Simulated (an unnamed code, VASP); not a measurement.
**Two plane-wave programs on MoS2**

The input INCAR:

```
  PREC = Accurate
  ENCUT = 400
  EDIFF = 1E-6
  ISMEAR = 0
  SIGMA = 0.04
  LREAL = F
  LASPH = T
  NELM = 120
  ALGO = Normal
  ISIF = 2
  LWAVE = F
  LCHARG = F
  LDIPOL = T
  IDIPOL = 3
  DIPOL = 0.5 0.5 0.371
  GGA = PS
  NBANDS = 20
  GGA_COMPAT = F
  NELMDL = -8
```

The input KPOINTS:

```
Automatic mesh
0
Gamma
  12 12 1
```

The input POSCAR:

```
MoS2
1.0
    3.2045816251      0.0000000000      0.0000000000
   -1.6022908126      2.7752490958      0.0000000000
    0.0000000000      0.0000000000     24.5200000000
S Mo
2 1
Direct
    0.6666666667      0.3333333333      0.3079228098
    0.6666666667      0.3333333333      0.4339579057
    0.3333333333      0.6666666667      0.3709630698
```

Input for the unnamed code:

```yaml
crystal:
  lattice:
    - [3.2045816251, 0.0, 0.0]
    - [-1.6022908126, 2.7752490958, 0.0]
    - [0.0, 0.0, 24.52]
  atoms:
    - { symbol: S, position: [0.6666666667, 0.3333333333, 0.3079228098] }
    - { symbol: Mo, position: [0.3333333333, 0.6666666667, 0.3709630698] }
    - { symbol: S, position: [0.6666666667, 0.3333333333, 0.4339579057] }
basis:
  ecutwfc: 420
kpoints:
  mp_grid: { grid: [12, 12, 1] }
hamiltonian:
  xc: pbesol
scf:
  occupations: { method: gaussian, width: 0.04 }
  n_extra_bands: 7
  max_iter: 160
output:
  forces: true
  eigenvalues: true
  write_density: true
  write_potential: true
  elf: true
  volumetric_format: npy
efield:
  axis: 3
  dipole_correction: true
```

Alike in both runs: task single point; functional PBEsol; k mesh 12 × 12 × 1; occupations gaussian, width 0.04 eV; no spin polarisation.

|  | VASP | unnamed code |
| --- | --- | --- |
| version | VASP 6.6.1 | unnamed code |
| potentials or method | VASP PAW PBE potentials, release 64 (S, Mo_sv), cutoff 400 eV | scalar-relativistic, plane waves, PAW |
| valence electrons in the cell | 26 | 26 |

```tsv
	VASP	unnamed code	unnamed code less VASP
gap on the k mesh at the Fermi level (eV)	1.45	1.43	-0.012
least direct gap on the mesh (eV)	1.59	1.59	-0.004
rms of the force components (eV/Å)	0.073	0.075	+0.0025
```

VASP's potentials were made for PBE, not for PBEsol. The functional is the same, so the differences come from potentials, cutoffs and numerics. The unnamed code's warnings: xc potential rough in thin density.

How long it took:

- unnamed code: 4.8 s of wall time on 2 threads of an Arm Neoverse V2, started by `dft run input.yaml --threads 2 --pin off --max-ram 5120MiB --backend cpu --events-out ev --progress --plain --runs-dir out`.

Each run was timed once on a shared host, so it is rough. A run may also have computed things that aren't shown. The unnamed code was a development build.
